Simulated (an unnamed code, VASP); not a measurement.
**Two plane-wave programs on PbSe**

```
CELL_PARAMETERS angstrom
4.38526 0.00000 0.00000
-0.01024 4.38525 0.00000
-2.18751 -2.19262 11.92025
ATOMIC_POSITIONS crystal
Pb 0.80684 0.80730 0.61844
Pb 0.18545 0.19981 0.38238
Se 0.28733 0.32315 0.62319
Se 0.68427 0.69990 0.37796
```

Alike in both runs: task single point; functional r2SCAN; k mesh 6 × 6 × 3; occupations fermi-dirac, width 0.05 eV; no spin polarisation.

|  | VASP | unnamed code |
| --- | --- | --- |
| version | VASP 6.6.1 | unnamed code |
| potentials or method | VASP PAW PBE potentials, release 64 (Pb_d, Se) | unnamed-code PAW |
| plane-wave cutoff (eV) | 520 | 500 |
| valence electrons in the cell | 40 | 60 |

The unnamed code gave:

- gap on the k mesh at the Fermi level (eV): 1.87
- least direct gap on the mesh (eV): 1.87
- rms of the force components (eV/Å): 0.159

Problem. Which values does VASP return?

Solution. gap on the k mesh at the Fermi level (eV): 1.87; least direct gap on the mesh (eV): 1.87; rms of the force components (eV/Å): 0.153.

VASP's potentials were made for PBE, not for r2SCAN. Atom by atom the forces differ by 0.007 eV/Å (rms over components). With one functional, cell and mesh, what is left measures potentials, basis and numerics. VASP's potentials hold 40 valence electrons a cell and the unnamed code's 60, so a difference there can come from the potentials and not from the codes.

Neither program's run includes spin-orbit coupling. Noted on the unnamed code's run: odd divisions of the mesh miss points on the zone boundary, where band edges often lie, so the gap on the mesh can be too wide.

How long it took:

- unnamed code: 42 s of wall time on 1 thread of an Intel Xeon at 2.3 GHz, started by `dft run input.yaml --threads 1 --pin off --max-ram 3584MiB --backend cpu --events-out ev --progress --plain --runs-dir out`.

Each run was timed once on a host shared with other jobs, which can slow it. A run may also have computed things that aren't shown. The unnamed code was a development build. These times show the scale of the cost.
